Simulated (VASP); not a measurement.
Input of a VASP 6.6.1 run:

The input INCAR:

```
SYSTEM = TePdS
PREC = Accurate
ENCUT = 520
EDIFF = 1E-6
ISMEAR = -1
SIGMA = 0.02
LREAL = .FALSE.
LASPH = .TRUE.
NELM = 150
ALGO = Normal
ISIF = 2
LWAVE = .FALSE.
LCHARG = .FALSE.
LNONCOLLINEAR = .TRUE.
MAGMOM = 0 0 0 0 0 0 0 0 0
LORBIT = 11
LSORBIT = .TRUE.
GGA_COMPAT = .FALSE.
LORBMOM = .TRUE.
LMAXMIX = 4
LDIPOL = .TRUE.
IDIPOL = 3
DIPOL = 0.5 0.5 0.294
GGA = PE
NBANDS = 35
```

Contents of KPOINTS:

```
Automatic mesh
0
G
  12 12 1
  0 0 0
```

Contents of POSCAR:

```
TePdS
1.0
    3.9885839222      0.0000000000      0.0000000000
   -1.9942919611      3.4542150017      0.0000000000
    0.0000000000      0.0000000000     30.6553102384
Pd S Te
1 1 1
Direct
    0.3333333333      0.6666666667      0.2943292220
    0.6666666667      0.3333333333      0.3331504490
    0.6666666667      0.3333333333      0.2532812735
```

Potentials or basis: VASP PAW PBE potentials, release 64 (Pd, S, Te).

Launch:

```sh
$ cat potpaw_PBE.64/Pd/POTCAR potpaw_PBE.64/S/POTCAR potpaw_PBE.64/Te/POTCAR > POTCAR
$ mpirun -np 1 vasp_ncl > vasp.out
```

(1) What does it give for the net moment?

(2) Estimate the largest force.

Answers

(1) 0.00 μB per cell.

(2) 0.386 eV/Å.

The PBE single point with spin-orbit coupling behind this (3 atoms in its input) took 37 min of wall time on one MPI rank of virtual AMD Turin. The host was shared, so the time is rough.
